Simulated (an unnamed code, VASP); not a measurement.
# Two plane-wave programs on Ta3AsAu2O13

The input INCAR:

```
ALGO = Normal
EDIFF = 1E-7
EDIFFG = -0.08
ENCUT = 600
GGA = PE
IBRION = 2
ISIF = 3
ISMEAR = 0
LASPH = T
LCHARG = F
LREAL = Auto
LWAVE = F
NELM = 60
NSW = 36
PREC = Accurate
SIGMA = 0.15
```

The input KPOINTS:

```
k-points
0
Gamma
  2 2 2
```

File POSCAR:

```
Ta3AsAu2O13
1.0
    6.0844424300      0.0000000000      0.0000000000
   -3.0422212100      5.2692817100      0.0000000000
    0.0000000000      0.0000000000      8.3958178600
Ta As Au O
3 1 2 13
Direct
    0.5000000000      0.0000000000      0.0000000000
    0.0000000000      0.5000000000      0.0000000000
    0.5000000000      0.5000000000      0.0000000000
    0.0000000000      0.0000000000      0.0000000000
    0.3333333300      0.6666666700      0.5000000000
    0.6666666700      0.3333333300      0.5000000000
    0.1619138800      0.8380861200      0.5000000000
    0.1619138800      0.3238277500      0.5000000000
    0.6761722500      0.8380861200      0.5000000000
    0.8380861200      0.1619138800      0.5000000000
    0.8380861200      0.6761722500      0.5000000000
    0.3238277500      0.1619138800      0.5000000000
    0.3333333300      0.6666666700      0.2761382400
    0.3333333300      0.6666666700      0.7238617600
    0.6666666700      0.3333333300      0.7238617600
    0.6666666700      0.3333333300      0.2761382400
    0.3333333300      0.6666666700      0.0000000000
    0.6666666700      0.3333333300      0.0000000000
    0.0000000000      0.0000000000      0.5000000000
```

Input for the unnamed code:

```yaml
crystal:
  lattice:
    - [6.08444243, 0.0, 0.0]
    - [-3.04222121, 5.26928171, 0.0]
    - [0.0, 0.0, 8.39581786]
  atoms:
    - { symbol: Ta, position: [0.5, 0.0, 0.0] }
    - { symbol: Ta, position: [0.0, 0.5, 0.0] }
    - { symbol: Ta, position: [0.5, 0.5, 0.0] }
    - { symbol: As, position: [0.0, 0.0, 0.0] }
    - { symbol: Au, position: [0.33333333, 0.66666667, 0.5] }
    - { symbol: Au, position: [0.66666667, 0.33333333, 0.5] }
    - { symbol: O, position: [0.16191388, 0.83808612, 0.5] }
    - { symbol: O, position: [0.16191388, 0.32382775, 0.5] }
    - { symbol: O, position: [0.67617225, 0.83808612, 0.5] }
    - { symbol: O, position: [0.83808612, 0.16191388, 0.5] }
    - { symbol: O, position: [0.83808612, 0.67617225, 0.5] }
    - { symbol: O, position: [0.32382775, 0.16191388, 0.5] }
    - { symbol: O, position: [0.33333333, 0.66666667, 0.27613824] }
    - { symbol: O, position: [0.33333333, 0.66666667, 0.72386176] }
    - { symbol: O, position: [0.66666667, 0.33333333, 0.72386176] }
    - { symbol: O, position: [0.66666667, 0.33333333, 0.27613824] }
    - { symbol: O, position: [0.33333333, 0.66666667, 0.0] }
    - { symbol: O, position: [0.66666667, 0.33333333, 0.0] }
    - { symbol: O, position: [0.0, 0.0, 0.5] }
basis:
  ecutwfc: 420
kpoints:
  mp_grid: { grid: [2, 2, 2] }
hamiltonian:
  xc: pbe
scf:
  occupations: { method: gaussian, width: 0.15 }
  lower_state_search: "off"
output:
  forces: true
  stress: true
  eigenvalues: true
relax:
  adjacent_minimum: "off"
  f_tol: 0.08
  max_steps: 16
  cell: { stress_tol: 0.8 }
```

Alike in both runs: task relaxation of cell and atoms; functional PBE; k mesh 2 × 2 × 2; occupations gaussian, width 0.15 eV; no spin polarisation.

|  | VASP | unnamed code |
| --- | --- | --- |
| version | VASP 6.6.1 | unnamed code |
| potentials or method | VASP PAW PBE potentials, release 64 (Ta_pv, As, Au, O), cutoff 600 eV | scalar-relativistic, plane waves, PAW |
| valence electrons in the cell | 138 | 170 |

VASP gave:

* gap on the k mesh at the Fermi level, each at its own relaxed structure (eV): none
* relaxed volume (Å³/atom): 16.84
* relaxed length of the cell vector where the two differ most in proportion (Å): 8.183

Q: Estimate the unnamed code's values.

A: gap on the k mesh at the Fermi level, each at its own relaxed structure (eV): none; relaxed volume (Å³/atom): 16.79; relaxed length of the cell vector where the two differ most in proportion (Å): 8.170.

A gap of «none» marks a metal or a gap that the smearing closes. VASP's potentials hold 138 valence electrons a cell and the unnamed code's 170, so a difference there can come from the potentials and not from the codes.

The k mesh is coarse, so the values compare programs but aren't converged. Neither program's run includes spin-orbit coupling. Noted on VASP's run: the volume moved by over 15 %.

Time and hardware:

|  | unnamed code | VASP |
| --- | --- | --- |
| wall time | 81 s | not given |
| run on | 1 thread | 1 core |
| processor | Intel Xeon Platinum 8488C (Sapphire Rapids) | Intel Xeon Platinum 8259CL (Skylake/Cascade Lake) |
| launch command | `dft run input.yaml --threads 1 --pin off --max-ram 2816MiB --backend cpu --events-out ev --progress --plain --runs-dir out` | `mpirun -np 1 vasp_std > vasp.out` |

Each run was timed once on a shared host, so it is rough. The unnamed code's time covers its whole relaxation, of 9 steps. The unnamed code was a development build.
